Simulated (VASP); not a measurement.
Set up this calculation in VASP 6.6.1, as the native input.

```
Task                               : single point
Functional                         : HSE06
Potentials or basis                : VASP PAW PBE potentials, release 64 (H)
Cutoff                             : 520 eV
k mesh                             : 1 × 1 × 1
Occupations                        : gaussian, width 0.01 eV
Spin                               : no spin polarisation
Dipole correction                  : no
Grid for exact exchange (PRECFOCK) : Normal
Further INCAR settings             : ALGO = Normal; EDIFF = 1e-06; NBANDS = 8
Share of exact exchange            : 0.25
Screening parameter                : 0.2079 1/Å
```

System: H2, in a box.

```xyz
2
Lattice="12.0000 0.0000 0.0000 0.0000 12.5000 0.0000 0.0000 0.0000 13.0000" Properties=species:S:1:pos:R:3 pbc="T T T"
H     5.4000    5.8750    6.1274
H     5.4000    5.8750    6.8726
```

One way to write it, as run:

POSCAR

```
H
1.0
   12.0000000000      0.0000000000      0.0000000000
    0.0000000000     12.5000000000      0.0000000000
    0.0000000000      0.0000000000     13.0000000000
H
2
Direct
    0.4500000000      0.4700000000      0.4713372953
    0.4500000000      0.4700000000      0.5286627047
```

INCAR.step1

```
PREC = Accurate
ENCUT = 520
EDIFF = 1E-5
ISMEAR = 0
SIGMA = 0.01
LREAL = F
LASPH = T
NELM = 60
ALGO = Normal
ISIF = 2
LWAVE = T
NBANDS = 8
GGA = PE
```

INCAR.step2

```
PREC = Accurate
ENCUT = 520
EDIFF = 1E-6
ISMEAR = 0
SIGMA = 0.01
LREAL = F
LASPH = T
NELM = 60
ALGO = Normal
ISIF = 2
LWAVE = F
LCHARG = T
GGA = PE
LHFCALC = T
HFSCREEN = 0.2079
PRECFOCK = Normal
LELF = T
LVHAR = T
NBANDS = 8
ISTART = 1
```

KPOINTS

```
Automatic mesh
0
Gamma
  1 1 1
```

Potentials or basis: VASP PAW PBE potentials, release 64 (H).

Launch:

```console
$ cat potpaw_PBE.64/H/POTCAR > POTCAR
$ cp INCAR.step1 INCAR
$ mpirun -np 1 vasp_gam > vasp.out
$ cp INCAR.step2 INCAR
$ mpirun -np 1 vasp_gam > vasp.out
```

It gave:

```
Largest force                   : 0.026 eV/Å
Gap between the frontier levels : 11.38 eV
```

Caveat: the PAW data sets were made with another functional, which shifts forces and pressure a little.

Run time: 2.1 min on 1 thread of Intel(R) Xeon(R) 6975P-C (Granite Rapids) (shared host), peak memory 1.4 GiB.
